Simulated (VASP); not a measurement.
# Zn2CdSe (P6/mmm) in VASP: notebook

The runs below take Zn2CdSe through single point, with PBE.

All numbers are computed with VASP 6.6.1; they aren't measurements. Logs are shortened: lines on timing, memory, paths and dates and some standing lists are left out, and cuts for length are marked.

### Step 1. The cell of the first run

The structure is hexagonal, space group P6/mmm (No. 191). The conventional cell has a = 4.084 Å, b = 4.084 Å, c = 5.385 Å, α = 90.00°, β = 90.00°, γ = 120.00°. Zn (site symmetry -6m2) has 3 Cd at 2.36 Å and 3 Zn at 2.36 Å within 3.1 Å. Cd (site symmetry 6/mmm) has 6 Zn at 2.36 Å and 2 Se at 2.69 Å within 3.1 Å. Se (site symmetry 6/mmm) has 2 Cd at 2.69 Å and 12 Zn at 3.58 Å within 3.6 Å.

The cell was generated, and may not be a known phase.

### Step 2. Single point, PBE

Input file INCAR:

```
PREC     = Accurate       # precision mode
ENCUT    = 500            # plane-wave cutoff, eV
EDIFF    = 1E-6           # SCF threshold, eV
ISMEAR   = 0              # smearing method
SIGMA    = 0.1            # smearing width, eV
LREAL    = F              # projectors in reciprocal space
LASPH    = T              # aspherical terms in the spheres
NELM     = 120            # most SCF steps
ALGO     = Normal         # electronic algorithm
ISIF     = 2              # what is computed and relaxed
LWAVE    = F              # write WAVECAR
LCHARG   = T              # write CHGCAR
GGA      = PE             # functional
LELF     = T              # ELF
LVHAR    = T            
NBANDS   = 29             # bands
GGA_COMPAT= F
```

Input file KPOINTS:

```
Automatic mesh
0
Gamma
  6 6 4
```

Input file POSCAR:

```
Zn2CdSe
1.0
    4.0839540400      0.0000000000      0.0000000000
   -2.0419770200      3.5368079500      0.0000000000
    0.0000000000      0.0000000000      5.3853228800
Zn Cd Se
2 1 1
Direct
    0.3333333300      0.6666666700      0.0000000000
    0.6666666700      0.3333333300      0.0000000000
    0.0000000000      0.0000000000      0.0000000000
    0.0000000000      0.0000000000      0.5000000000
```

Potentials or basis: VASP PAW PBE potentials, release 64 (Zn, Cd, Se).

The run is started by

```console
cat potpaw_PBE.64/Zn/POTCAR potpaw_PBE.64/Cd/POTCAR potpaw_PBE.64/Se/POTCAR > POTCAR
mpirun -np 1 vasp_std > vasp.out
```

OUTCAR:

```text
PREC = Accurate
   ENCUT = 500
   EDIFF = 1E-6
   ISMEAR = 0
   LREAL = F
   LASPH = T
   NELM = 120
   ISIF = 2
   GGA = PE

 ion  position               nearest neighbor table
   1  0.333  0.667  0.000-   3 2.36   2 2.36   2 2.36   3 2.36   3 2.36   2 2.36
   2  0.667  0.333  0.000-   3 2.36   1 2.36   1 2.36   3 2.36   3 2.36   1 2.36
   3  0.000  0.000  0.000-   1 2.36   2 2.36   2 2.36   1 2.36   2 2.36   1 2.36   4 2.69   4 2.69

   4  0.000  0.000  0.500-   3 2.69   3 2.69

  LATTYP: Found a hexagonal cell.
 ALAT       =     4.0839540400
 C/A-ratio  =     1.3186541345

  Lattice vectors:

 A1 = (   4.0839540400,   0.0000000000,   0.0000000000)
 A2 = (  -2.0419770200,   3.5368079500,   0.0000000000)
 A3 = (   0.0000000000,   0.0000000000,   5.3853228800)

Analysis of symmetry for initial positions (statically):
=====================================================================
 Subroutine PRICEL returns:
 Original cell was already a primitive cell.

 Routine SETGRP: Setting up the symmetry group for a
 hexagonal supercell.

 Subroutine GETGRP returns: Found 24 space group operations
 (whereof 24 operations were pure point group operations)
 out of a pool of 24 trial point group operations.

The static configuration has the point symmetry D_6h.

Analysis of symmetry for dynamics (positions and initial velocities):
=====================================================================
 Subroutine PRICEL returns:
 Original cell was already a primitive cell.

 Routine SETGRP: Setting up the symmetry group for a
 hexagonal supercell.

 Subroutine GETGRP returns: Found 24 space group operations
 (whereof 24 operations were pure point group operations)
 out of a pool of 24 trial point group operations.

The dynamic configuration has the point symmetry D_6h.

 Subroutine INISYM returns: Found 24 space group operations
 (whereof 24 operations are pure point group operations),
 and found     1 'primitive' translations

----------------------------------------------------------------------------------------

                                     Primitive cell

  volume of cell :      77.7865

  direct lattice vectors                    reciprocal lattice vectors
     4.083954040  0.000000000  0.000000000     0.244860738  0.141370413  0.000000000
    -2.041977020  3.536807950  0.000000000     0.000000000  0.282740826  0.000000000
     0.000000000  0.000000000  5.385322880     0.000000000  0.000000000  0.185689888

  length of vectors
     4.083954040  4.083954043  5.385322880     0.282740826  0.282740826  0.185689888

  position of ions in fractional coordinates (direct lattice)
     0.333333330  0.666666670  0.000000000
     0.666666670  0.333333330  0.000000000
     0.000000000  0.000000000  0.000000000
     0.000000000  0.000000000  0.500000000

  ion indices of the primitive-cell ions
   primitive index   ion index
                 1           1
                 2           2
                 3           3
                 4           4

----------------------------------------------------------------------------------------

 KPOINTS: Automatic mesh

Automatic generation of k-mesh.
 Grid dimensions read from file:
 generate k-points for:    6    6    4

 Generating k-lattice:

  Cartesian coordinates                     Fractional coordinates (reciprocal lattice)
     0.040810123  0.023561735  0.000000000     0.166666667 -0.000000000  0.000000000
     0.000000000  0.047123471  0.000000000     0.000000000  0.166666667  0.000000000
     0.000000000  0.000000000  0.046422472     0.000000000  0.000000000  0.250000000

  Length of vectors
     0.047123471  0.047123471  0.046422472

  Shift w.r.t. Gamma in fractional coordinates (k-lattice)
     0.000000000  0.000000000  0.000000000

 Subroutine IBZKPT returns following result:
 ===========================================

 Found     21 irreducible k-points:

 Following reciprocal coordinates:
            Coordinates               Weight
  0.000000  0.000000  0.000000      1.000000
  0.166667 -0.000000  0.000000      6.000000
  0.333333 -0.000000  0.000000      6.000000
  0.500000  0.000000  0.000000      3.000000
  0.166667  0.166667  0.000000      6.000000
  0.333333  0.166667  0.000000     12.000000
[... 13 lines left out ...]
  0.333333  0.166667  0.500000     12.000000
  0.333333  0.333333  0.500000      2.000000
   k-points           NKPTS =     21   k-points in BZ     NKDIM =     21   number of bands    NBANDS=     29
   number of dos      NEDOS =    301   number of ions     NIONS =      4
   total plane-waves  NPLWV =  36000
   dimension x,y,z NGX =    30 NGY =   30 NGZ =   40
   dimension x,y,z NGXF=    60 NGYF=   60 NGZF=   80
   ions per type =               2   1   1
   NGX,Y,Z   is equivalent  to a cutoff of  12.21, 12.21, 12.35 a.u.
   NGXF,Y,Z  is equivalent  to a cutoff of  24.42, 24.42, 24.70 a.u.
 SYSTEM =  unknown system
   PREC   = accura    normal or accurate (medium, high low for compatibility)
   ISTART =      0    job   : 0-new  1-cont  2-samecut
   ICHARG =      2    charge: 1-file 2-atom 10-const
   ISPIN  =      1    spin polarized calculation?
   LNONCOLLINEAR =      F non collinear calculations
   LSORBIT =      F    spin-orbit coupling
   LASPH  =      T    aspherical Exc in radial PAW
   ENCUT  =  500.0 eV  36.75 Ry    6.06 a.u.   7.45  7.45  9.82*2*pi/ulx,y,z
   NELM   =    120;   NELMIN=  2; NELMDL= -5     # of ELM steps
   EDIFF  = 0.1E-05   stopping-criterion for ELM
   LREAL  =      F    real-space projection
   EDIFFG = 0.1E-04   stopping-criterion for IOM
   NSW    =      0    number of steps for IOM
   IBRION =     -1    ionic relax: 0-MD 1-quasi-New 2-CG
   NFREE  =      0    steps in history (QN), initial steepest desc. (CG)
   ISIF   =      2    stress and relaxation
   ISYM   =      2    0-nonsym 1-usesym 2-fastsym
   POTIM  = 0.5000    time-step for ionic-motion
   TEBEG  =    0.0;   TEEND  =   0.0 temperature during run
   PSTRESS=    0.0 pullay stress
   NELECT =      42.0000    total number of electrons
   NUPDOWN=      -1.0000    fix difference up-down
   EMIN   =  10.00;   EMAX   =-10.00  energy-range for DOS
   EFERMI =   0.00;   METHOD = LEGACY
   ISMEAR =     0;   SIGMA  =   0.10  broadening in eV -4-tet -1-fermi 0-gaus
   EFERMI_NEDOS =   21; number of points for ismear=-14 and -15
   IALGO  =     38    algorithm
   IMIX   =      4    mixing-type and parameters
     AMIX     =   0.40;   BMIX     =  1.00
     AMIX_MAG =   1.60;   BMIX_MAG =  1.00
  volume/ion in A,a.u.               =      19.45       131.23
  Fermi-wavevector in a.u.,A,eV,Ry     =   1.333081  2.519158 24.178984  1.777105
  Thomas-Fermi vector in A             =   2.461967
   LORBIT       =      0    0 simple, 1 ext, 2 COOP (PROOUT), +10 PAW based schemes
   GGA     = PE    functional components
   LHFCALC =     F    Hartree Fock is set to
   AEXX    =    0.0000 exact exchange contribution
   IVDW    =     0    specifies the selected vdW correction
   LEPSILON=     F    determine dielectric tensor
   LRPA    =     F    only Hartree local field effects (RPA)
 non-spin polarized calculation
 Gauss-broadening in eV      SIGMA  =   0.10
  energy-cutoff  :      500.00
  volume of cell :       77.79
 maximum number of plane-waves:      1993
 NGX is ok and might be reduce to    30

 number of electron      42.0000057 magnetization

 Free energy of the ion-electron system (eV)
  ---------------------------------------------------
  ext. energy  EPLUGINS =         0.00000000
  ---------------------------------------------------
  free energy    TOTEN  =        -3.14748521 eV

  energy without entropy =       -3.13941371  energy(sigma->0) =       -3.14344946

 E-fermi :   2.4345     XC(G=0): -10.3518

 val. band max:        2.3091203785   @ k =   0.1667  -0.0000   0.5000
 cond. band min:       2.4481995199   @ k =   0.0000   0.0000   0.5000
 fundamental gap:      0.1390791414
 Fermi energy:         2.4345261579

 k-point     1 :       0.0000    0.0000    0.0000
  band No.  band energies     occupation
      1     -10.2320      2.00000
      2      -8.9123      2.00000
      3      -7.8331      2.00000
      4      -7.8331      2.00000
      5      -7.1837      2.00000
      6      -7.1837      2.00000
[... 21 lines left out ...]
     28      11.2917      0.00000
     29      12.3897      0.00000

 k-point     2 :       0.1667   -0.0000    0.0000
  band No.  band energies     occupation
      1     -10.1258      2.00000
      2      -8.6526      2.00000
      3      -8.0366      2.00000
      4      -7.8976      2.00000
      5      -7.2422      2.00000
      6      -7.2139      2.00000
[... 21 lines left out ...]
     28      10.2842      0.00000
     29      12.0024      0.00000

 k-point     3 :       0.3333   -0.0000    0.0000
  band No.  band energies     occupation
      1      -9.9201      2.00000
      2      -8.4657      2.00000
      3      -7.9888      2.00000
      4      -7.9857      2.00000
      5      -7.3465      2.00000
      6      -7.2419      2.00000
[... 21 lines left out ...]
     28      11.5624      0.00000
     29      12.3274      0.00000

 k-point     4 :       0.5000    0.0000    0.0000
  band No.  band energies     occupation
      1      -9.8186      2.00000
      2      -8.6494      2.00000
      3      -8.0150      2.00000
      4      -7.5870      2.00000
      5      -7.3938      2.00000
      6      -7.2405      2.00000
[... 501 lines left out ...]
     28      11.9422      0.00000
     29      12.5458      0.00000

 k-point    20 :       0.3333    0.1667    0.5000
  band No.  band energies     occupation
      1      -9.4543      2.00000
      2      -8.5670      2.00000
      3      -8.2323      2.00000
      4      -7.8222      2.00000
      5      -7.3824      2.00000
      6      -7.3011      2.00000
[... 21 lines left out ...]
     28      12.2128      0.00000
     29      12.5867      0.00000

 k-point    21 :       0.3333    0.3333    0.5000
  band No.  band energies     occupation
      1      -9.4077      2.00000
      2      -8.4979      2.00000
      3      -8.4979      2.00000
      4      -7.8061      2.00000
      5      -7.3477      2.00000
      6      -7.3477      2.00000
[... 21 lines left out ...]
     28      11.9562      0.00000
     29      11.9562      0.00000

------------------------ aborting loop because EDIFF is reached ----------------------------------------

  FORCE on cell =-STRESS in cart. coord.  units (eV):
  Direction    XX          YY          ZZ          XY          YZ          ZX
  --------------------------------------------------------------------------------------
  -------------------------------------------------------------------------------------
  Total       20.3754133     20.3754133      1.2865135      0.0000000      0.0000000     -0.0000000
  in kB      419.6748446    419.6748454     26.4984730      0.0000000      0.0000000     -0.0000000
  external PRESSURE =     288.6160543 kB  Pullay stress =       0.0000000 kB

 VOLUME and BASIS-vectors are now :
 -----------------------------------------------------------------------------
  energy-cutoff  :      500.00
  volume of cell :       77.79
      direct lattice vectors                 reciprocal lattice vectors
     4.083954040  0.000000000  0.000000000     0.244860738  0.141370413  0.000000000
    -2.041977020  3.536807950  0.000000000     0.000000000  0.282740826  0.000000000
     0.000000000  0.000000000  5.385322880     0.000000000  0.000000000  0.185689888

 POSITION                                       TOTAL-FORCE (eV/Angst)
 -----------------------------------------------------------------------------------
     -0.00000      2.35787      0.00000         0.000000      0.000000     -0.000000
      2.04198      1.17894      0.00000        -0.000000     -0.000000      0.000000
      0.00000      0.00000      0.00000         0.000000      0.000000      0.000000
      0.00000      0.00000      2.69266         0.000000      0.000000      0.000000
 -----------------------------------------------------------------------------------
    total drift:                               -0.000000      0.000000     -0.000000

  FREE ENERGIE OF THE ION-ELECTRON SYSTEM (eV)
  ---------------------------------------------------
  free  energy   TOTEN  =        -3.1474852144 eV

  energy  without entropy=       -3.1394137071  energy(sigma->0) =       -3.14344946
```

It took 28 s on 1 thread of Intel Xeon 8481C, shared host; peak memory 0.2 GiB.

What came out:

| Property | Result |
| --- | --- |
| Free energy | -3.1475 eV |
| Pressure | 28.9 GPa |
| Band gap on the k mesh | zero (bands 21 and 22 overlap by 3.98 eV) |

Stress tensor (GPa, compression positive):
```
41.97  0.00  0.00
 0.00 41.97  0.00
 0.00  0.00  2.65
```

Caveat: the stress differs along the axes, from 3 to 42 GPa.

### Step 3. Single point, PBE

This run uses another cell than the first one, of 26.04 Å³/atom.

Input file INCAR:

```
SYSTEM = Zn2CdSe
ALGO = Normal
EDIFF = 1E-6
ENCUT = 500
GGA = PE
GGA_COMPAT = .FALSE.
ISIF = 2
ISMEAR = 0
LASPH = .TRUE.
LCHARG = .FALSE.
LREAL = .FALSE.
LWAVE = .FALSE.
NBANDS = 29
NELM = 120
PREC = Accurate
SIGMA = 0.1
```

Input file KPOINTS:

```
k-points
0
G
  12 12 10
  0 0 0
```

Input file POSCAR:

```
Zn2CdSe
1.0
    4.7762098754      0.0000000000      0.0000000000
   -2.3881049377      4.1363190859      0.0000000000
    0.0000000000      0.0000000000      5.2722470495
Zn Cd Se
2 1 1
Direct
    0.3333333333      0.6666666667      0.0000000000
    0.6666666667      0.3333333333      0.0000000000
    0.0000000000      0.0000000000      0.0000000000
    0.0000000000      0.0000000000      0.5000000000
```

Potentials or basis: VASP PAW PBE potentials, release 64 (Zn, Cd, Se).

The run is started by

```console
cat potpaw_PBE.64/Zn/POTCAR potpaw_PBE.64/Cd/POTCAR potpaw_PBE.64/Se/POTCAR > POTCAR
mpirun -np 1 vasp_std > vasp.out
```

OUTCAR:

```text
SYSTEM = Zn2CdSe
   EDIFF = 1E-6
   ENCUT = 500
   GGA = PE
   ISIF = 2
   ISMEAR = 0
   LASPH = .TRUE.
   LREAL = .FALSE.
   NELM = 120
   PREC = Accurate

 ion  position               nearest neighbor table
   1  0.333  0.667  0.000-   2 2.76   3 2.76   2 2.76   3 2.76   3 2.76   2 2.76
   2  0.667  0.333  0.000-   1 2.76   3 2.76   1 2.76   3 2.76   3 2.76   1 2.76
   3  0.000  0.000  0.000-   4 2.64   4 2.64   1 2.76   2 2.76   1 2.76   2 2.76   2 2.76   1 2.76

   4  0.000  0.000  0.500-   3 2.64   3 2.64

  LATTYP: Found a hexagonal cell.
 ALAT       =     4.7762098754
[... 968 lines left out ...]
  --------------------------------------------------------------------------------------
  -------------------------------------------------------------------------------------
  Total        0.1168835      0.1168835      0.1775569      0.0000000      0.0000000      0.0000000
  in kB        1.7979208      1.7979208      2.7312096      0.0000000      0.0000000      0.0000000
  external PRESSURE =       2.1090171 kB  Pullay stress =       0.0000000 kB

 VOLUME and BASIS-vectors are now :
 -----------------------------------------------------------------------------
  energy-cutoff  :      500.00
  volume of cell :      104.16
      direct lattice vectors                 reciprocal lattice vectors
     4.776209875  0.000000000  0.000000000     0.209371034  0.120880423  0.000000000
    -2.388104938  4.136319086  0.000000000     0.000000000  0.241760846  0.000000000
     0.000000000  0.000000000  5.272247049     0.000000000  0.000000000  0.189672447

 POSITION                                       TOTAL-FORCE (eV/Angst)
 -----------------------------------------------------------------------------------
     -0.00000      2.75755      0.00000        -0.000000      0.000000      0.000000
      2.38810      1.37877      0.00000         0.000000      0.000000     -0.000000
      0.00000      0.00000      0.00000         0.000000      0.000000     -0.000000
      0.00000      0.00000      2.63612         0.000000      0.000000     -0.000000
 -----------------------------------------------------------------------------------
    total drift:                               -0.000000      0.000000      0.000000

  FREE ENERGIE OF THE ION-ELECTRON SYSTEM (eV)
  ---------------------------------------------------
  free  energy   TOTEN  =        -5.5856348650 eV

  energy  without entropy=       -5.5791912398  energy(sigma->0) =       -5.58241305
```

stdout:

```text
POSCAR found type information on POSCAR ZnCdSe
 POSCAR found :  3 types and       4 ions
 scaLAPACK will be used
 LDA part: xc-table for (Slater+PW92), standard interpolation
 POSCAR, INCAR and KPOINTS ok, starting setup
 FFT: planning ... GRIDC
 FFT: planning ... GRID_SOFT
 FFT: planning ... GRID
 WAVECAR not read
 entering main loop
```

It took 2.9 min on 1 thread of Intel Xeon 8481C, shared host; peak memory 0.45 GiB.

Results:

```
Free energy            : -5.5856 eV
Pressure               : 0.2 GPa
Band gap on the k mesh : zero (bands 21 and 22 overlap by 2.95 eV)
```

Stress tensor (GPa, compression positive):
```
0.18 0.00 0.00
0.00 0.18 0.00
0.00 0.00 0.27
```

Levels at points of the mesh, in eV from the Fermi level:
```tsv
k point	band 17	band 18	band 19	band 20	band 21	band 22	band 23	band 24	band 25	band 26
(0.00, 0.00, 0.00)	-5.70	-3.34	-0.97	-0.97	2.16	2.48	2.48	2.91	3.12	3.57
(0.50, 0.00, 0.00)	-5.05	-3.81	-2.82	-1.87	-0.59	0.98	1.03	2.71	4.88	7.32
(0.00, 0.00, 0.50)	-6.68	-0.45	-0.45	-0.42	0.68	2.34	2.34	2.34	2.67	2.67
(0.50, 0.00, 0.50)	-5.47	-4.67	-1.80	-0.67	-0.63	-0.31	2.96	3.49	4.29	6.06
```

The gap in the log of VASP goes by the Fermi energy; the results here count the filled bands.